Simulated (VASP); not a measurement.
# CdF2 (R-3m) in VASP: single point with PBEsol

Aim: the single point of CdF2 with PBEsol.

Everything below comes from runs of VASP 6.6.1. Logs are shortened: lines on timing, memory, paths and dates and some standing lists are left out, and cuts for length are marked.

## (1) The cell of the first run

The structure is trigonal, space group R-3m (No. 166). Conventional cell: a = 3.833 Å, b = 3.833 Å, c = 9.276 Å, α = 90.00°, β = 90.00°, γ = 120.00°. Within 3.1 Å of F (site symmetry 3m) lie 4 Cd at 2.32 to 2.34 Å and 6 F at 2.70 Å. Cd (site symmetry -3m) has 8 F at 2.32 to 2.34 Å within 3.1 Å.

## (2) Single point, PBEsol

INCAR

```
  PREC = Accurate
  ENCUT = 600
  EDIFF = 1E-6
  ISMEAR = 0
  SIGMA = 0.02
  LREAL = F
  LASPH = T
  NELM = 120
  ALGO = Normal
  ISIF = 2
  LWAVE = F
  LCHARG = F
  GGA = PS
  NBANDS = 49
  GGA_COMPAT = F
```

KPOINTS

```
regular mesh
0
Gamma
  9 9 4
```

POSCAR

```
CdF2
1.0
    3.8325188000      0.0000000000      0.0000000000
   -1.9162594000      3.3190586000      0.0000000000
    0.0000000000      0.0000000000      9.2758302058
F Cd
6 3
Direct
    1.0000000000      1.0000000000      0.0000000000
    0.3333330000      0.6666670000      0.1666618000
    0.6666670000      0.3333330000      0.3333342000
    0.0000000000      0.0000000000      0.4999960000
    0.3333330000      0.6666670000      0.6666685000
    0.6666670000      0.3333330000      0.8333303000
    0.6666670000      0.3333330000      0.0833309000
    0.3333330000      0.6666670000      0.4166651000
    1.0000000000      1.0000000000      0.7499994000
```

Potentials or basis: VASP PAW PBE potentials, release 64 (F, Cd).

Run with:

```
> cat potpaw_PBE.64/F/POTCAR potpaw_PBE.64/Cd/POTCAR > POTCAR
> mpirun -np 1 vasp_std > vasp.out
```

OUTCAR:

```text
PREC = Accurate
   ENCUT = 600
   EDIFF = 1E-6
   ISMEAR = 0
   LREAL = F
   LASPH = T
   NELM = 120
   ISIF = 2
   GGA = PS

 ion  position               nearest neighbor table
   1  0.000  0.000  0.000-   9 2.32   7 2.34   7 2.34   7 2.34
   2  0.333  0.667  0.167-   8 2.32   7 2.34   7 2.34   7 2.34
   3  0.667  0.333  0.333-   7 2.32   8 2.34   8 2.34   8 2.34
   4  0.000  0.000  0.500-   9 2.32   8 2.34   8 2.34   8 2.34
   5  0.333  0.667  0.667-   8 2.32   9 2.34   9 2.34   9 2.34
   6  0.667  0.333  0.833-   7 2.32   9 2.34   9 2.34   9 2.34
   7  0.667  0.333  0.083-   6 2.32   3 2.32   2 2.34   1 2.34   2 2.34   1 2.34   1 2.34   2 2.34

   8  0.333  0.667  0.417-   2 2.32   5 2.32   3 2.34   4 2.34   3 2.34   4 2.34   4 2.34   3 2.34

   9  0.000  0.000  0.750-   1 2.32   4 2.32   5 2.34   6 2.34   5 2.34   6 2.34   6 2.34   5 2.34

  LATTYP: Found a hexagonal cell.
 ALAT       =     3.8325188000
 C/A-ratio  =     2.4202960742

  Lattice vectors:

 A1 = (   3.8325188000,   0.0000000000,   0.0000000000)
 A2 = (  -1.9162594000,   3.3190586000,   0.0000000000)
 A3 = (   0.0000000000,   0.0000000000,   9.2758302058)

Analysis of symmetry for initial positions (statically):
=====================================================================
 Subroutine PRICEL returns following result:

  LATTYP: Found a trigonal (rhomboedric) cell.
 ALAT       =     3.8021125793
 COS(alpha) =     0.4919740203

  Lattice vectors:

 A1 = (  -1.9162555675,  -1.1063550794,  -3.0919254687)
 A2 = (  -0.0000019163,   2.2127068397,  -3.0919523686)
 A3 = (   1.9162574837,  -1.1063517603,  -3.0919523686)

   3 primitive cells build up your supercell.

 Routine SETGRP: Setting up the symmetry group for a
 hexagonal supercell.

 Subroutine GETGRP returns: Found 12 space group operations
 (whereof  6 operations were pure point group operations)
 out of a pool of 24 trial point group operations.

The static configuration has the point symmetry C_3v.
 The point group associated with its full space group is D_3d.

Analysis of symmetry for dynamics (positions and initial velocities):
=====================================================================
 Subroutine PRICEL returns following result:

  LATTYP: Found a trigonal (rhomboedric) cell.
 ALAT       =     3.8021125793
 COS(alpha) =     0.4919740203

  Lattice vectors:

 A1 = (  -1.9162555675,  -1.1063550794,  -3.0919254687)
[... 121 lines left out ...]
   ISIF   =      2    stress and relaxation
   ISYM   =      2    0-nonsym 1-usesym 2-fastsym
   POTIM  = 0.5000    time-step for ionic-motion
   TEBEG  =    0.0;   TEEND  =   0.0 temperature during run
   PSTRESS=    0.0 pullay stress
   NELECT =      78.0000    total number of electrons
   NUPDOWN=      -1.0000    fix difference up-down
   EMIN   =  10.00;   EMAX   =-10.00  energy-range for DOS
   EFERMI =   0.00;   METHOD = LEGACY
   ISMEAR =     0;   SIGMA  =   0.02  broadening in eV -4-tet -1-fermi 0-gaus
   EFERMI_NEDOS =   21; number of points for ismear=-14 and -15
   IALGO  =     38    algorithm
   IMIX   =      4    mixing-type and parameters
     AMIX     =   0.40;   BMIX     =  1.00
     AMIX_MAG =   1.60;   BMIX_MAG =  1.00
  volume/ion in A,a.u.               =      13.11        88.47
  Fermi-wavevector in a.u.,A,eV,Ry     =   1.426119  2.694974 27.671730  2.033815
  Thomas-Fermi vector in A             =   2.546430
   LORBIT       =      0    0 simple, 1 ext, 2 COOP (PROOUT), +10 PAW based schemes
   GGA     = PS    functional components
   LHFCALC =     F    Hartree Fock is set to
   AEXX    =    0.0000 exact exchange contribution
   IVDW    =     0    specifies the selected vdW correction
   LEPSILON=     F    determine dielectric tensor
   LRPA    =     F    only Hartree local field effects (RPA)
 non-spin polarized calculation
 Gauss-broadening in eV      SIGMA  =   0.02
  energy-cutoff  :      600.00
  volume of cell :      117.99
 maximum number of plane-waves:      3974
 NGX is ok and might be reduce to    32
   NGX = 15   NGY = 15   NGZ = 37

 number of electron      77.9999997 magnetization

 Free energy of the ion-electron system (eV)
  ---------------------------------------------------
  ext. energy  EPLUGINS =         0.00000000
  ---------------------------------------------------
  free energy    TOTEN  =       -34.79096038 eV

  energy without entropy =      -34.79096038  energy(sigma->0) =      -34.79096038

 E-fermi :  -1.3796     XC(G=0): -10.6754

 val. band max:       -1.5080688998   @ k =   0.2222   0.2222   0.5000
 cond. band min:       1.3965704535   @ k =   0.0000   0.0000   0.0000
 fundamental gap:      2.9046393533
 Fermi energy:        -1.3795555568

 k-point     1 :       0.0000    0.0000    0.0000
  band No.  band energies     occupation
      1     -22.1746      2.00000
      2     -21.8621      2.00000
      3     -21.8620      2.00000
      4     -21.3313      2.00000
      5     -21.3312      2.00000
      6     -21.0549      2.00000
[... 1237 lines left out ...]
     48      11.6082      0.00000
     49      11.6398      0.00000

 [... further k-points ...]

------------------------ aborting loop because EDIFF is reached ----------------------------------------

  FORCE on cell =-STRESS in cart. coord.  units (eV):
  Direction    XX          YY          ZZ          XY          YZ          ZX
  --------------------------------------------------------------------------------------
  -------------------------------------------------------------------------------------
  Total       -0.3455239     -0.3455239      0.1435556     -0.0000000     -0.0000000      0.0000000
  in kB       -4.6917700     -4.6917699      1.9493002     -0.0000000     -0.0000000      0.0000000
  external PRESSURE =      -2.4780799 kB  Pullay stress =       0.0000000 kB

 VOLUME and BASIS-vectors are now :
 -----------------------------------------------------------------------------
  energy-cutoff  :      600.00
  volume of cell :      117.99
      direct lattice vectors                 reciprocal lattice vectors
     3.832518800  0.000000000  0.000000000     0.260925008  0.150645126  0.000000000
    -1.916259400  3.319058600  0.000000000     0.000000000  0.301290251  0.000000000
     0.000000000  0.000000000  9.275830206     0.000000000  0.000000000  0.107807062

 POSITION                                       TOTAL-FORCE (eV/Angst)
 -----------------------------------------------------------------------------------
      0.00000      0.00000      0.00000         0.000000     -0.000000      0.028665
     -0.00000      2.21271      1.54593        -0.000000      0.000000     -0.028665
      1.91626      1.10635      3.09195         0.000000     -0.000000      0.028665
      0.00000      0.00000      4.63788        -0.000000      0.000000     -0.028665
     -0.00000      2.21271      6.18390         0.000000     -0.000000      0.028665
      1.91626      1.10635      7.72983        -0.000000      0.000000     -0.028665
      1.91626      1.10635      0.77296         0.000000     -0.000000     -0.000000
     -0.00000      2.21271      3.86491        -0.000000     -0.000000     -0.000000
      0.00000      0.00000      6.95687        -0.000000     -0.000000     -0.000000
 -----------------------------------------------------------------------------------
    total drift:                               -0.000000      0.000000      0.098610

  FREE ENERGIE OF THE ION-ELECTRON SYSTEM (eV)
  ---------------------------------------------------
  free  energy   TOTEN  =       -34.7909603837 eV

  energy  without entropy=      -34.7909603837  energy(sigma->0) =      -34.79096038
```

OSZICAR:

```text
N       E                     dE             d eps       ncg     rms          rms(c)
DAV:   1     0.772225630946E+03    0.77223E+03   -0.47294E+04  4214   0.181E+03
DAV:   2     0.131566868931E+02   -0.75907E+03   -0.72189E+03  4592   0.461E+02
DAV:   3    -0.385860691300E+02   -0.51743E+02   -0.51353E+02  4662   0.129E+02
DAV:   4    -0.390939364958E+02   -0.50787E+00   -0.50751E+00  4701   0.138E+01
DAV:   5    -0.390964556665E+02   -0.25192E-02   -0.25186E-02  4718   0.909E-01    0.163E+01
DAV:   6    -0.347632098307E+02    0.43332E+01   -0.12986E+01  5737   0.438E+01    0.123E+01
DAV:   7    -0.348614972054E+02   -0.98287E-01   -0.23740E+00  4378   0.990E+00    0.777E+00
DAV:   8    -0.348332671892E+02    0.28230E-01   -0.57350E-01  4513   0.484E+00    0.154E+00
DAV:   9    -0.347887898326E+02    0.44477E-01   -0.14211E-01  6082   0.325E+00    0.211E-01
DAV:  10    -0.347904456513E+02   -0.16558E-02   -0.17002E-02  4457   0.906E-01    0.247E-01
DAV:  11    -0.347906032035E+02   -0.15755E-03   -0.47602E-04  4862   0.185E-01    0.808E-02
DAV:  12    -0.347909402501E+02   -0.33705E-03   -0.31210E-04  4383   0.106E-01    0.155E-02
DAV:  13    -0.347909566480E+02   -0.16398E-04   -0.15925E-05  4755   0.199E-02    0.634E-03
DAV:  14    -0.347909605324E+02   -0.38844E-05   -0.60788E-06  4259   0.135E-02    0.332E-03
DAV:  15    -0.347909603837E+02    0.14869E-06   -0.67073E-07  3134   0.662E-03
   1 F= -.34790960E+02 E0= -.34790960E+02  d E =-.442930E-21
```

It took 3.6 min on 1 thread of Intel Xeon Platinum 8375C at 2.90GHz (Ice Lake), shared host; peak memory 0.4 GiB.

Results:

```
Free energy            : -34.7910 eV
Pressure               : -0.2 GPa
Largest force          : 0.029 eV/Å
Band gap on the k mesh : 2.90 eV
```

Forces in eV/Å, atoms in the order of the input:
```
F    0.000  0.000  0.029
F    0.000  0.000 -0.029
F    0.000  0.000  0.029
F    0.000  0.000 -0.029
F    0.000  0.000  0.029
F    0.000  0.000 -0.029
Cd   0.000  0.000  0.000
Cd   0.000  0.000  0.000
Cd   0.000  0.000  0.000
```

Caveat: the PAW data sets were made with another functional, which shifts forces and pressure a little; an odd mesh through Γ misses points on the zone boundary, where band edges can lie.
